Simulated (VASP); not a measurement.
The system is TeW.

```xyz
2
Lattice="0.0000 3.0889 3.0889 3.0889 0.0000 3.0889 3.0889 3.0889 0.0000" Properties=species:S:1:pos:R:3 pbc="T T T"
Te    1.5445    1.5445    1.5445
W     0.0000    0.0000    0.0000
```

The cell was generated, and may not be a known phase.

- Program: VASP 6.6.1
- Task: relaxation of cell and atoms
- Functional: PBE
- Potentials or basis: VASP PAW PBE potentials, release 64 (Te, W_sv)
- Cutoff: 500 eV
- k mesh: 6 × 6 × 6
- Occupations: gaussian, width 0.2 eV
- Spin: no spin polarisation

At the start: pressure -3.2 GPa; volume 29.47 Å³/atom.

Q: How do energy, volume and symmetry change on relaxing?

A: Over 3 steps the energy falls by 11.3 meV/atom and the volume is 28.41 Å³/atom (-3.6 %); space group F-43m (No. 216, to 0.1 Å) before and after.

The path:
```
step  energy change (eV)  largest force (eV/Å)  pressure (GPa)  volume (Å³)
   1              0.0000                0.0000           -3.25        58.94
   2              0.0224                0.0000            5.41        53.99
   3             -0.0227                0.0000           -0.04        56.82
```

Final structure:
```xyz
2
Lattice="0.0000 3.0513 3.0513 3.0513 0.0000 3.0513 3.0513 3.0513 0.0000" Properties=species:S:1:pos:R:3 pbc="T T T"
Te    1.5256    1.5256    1.5256
W     0.0000    0.0000    0.0000
```

Timing: the PBE cell relaxation behind this (2 atoms in its input) took 32 s on one MPI rank of Intel Xeon 8481C. Launch command: `mpirun -np 1 vasp_std > vasp.out`. The host was shared, so the time is rough.
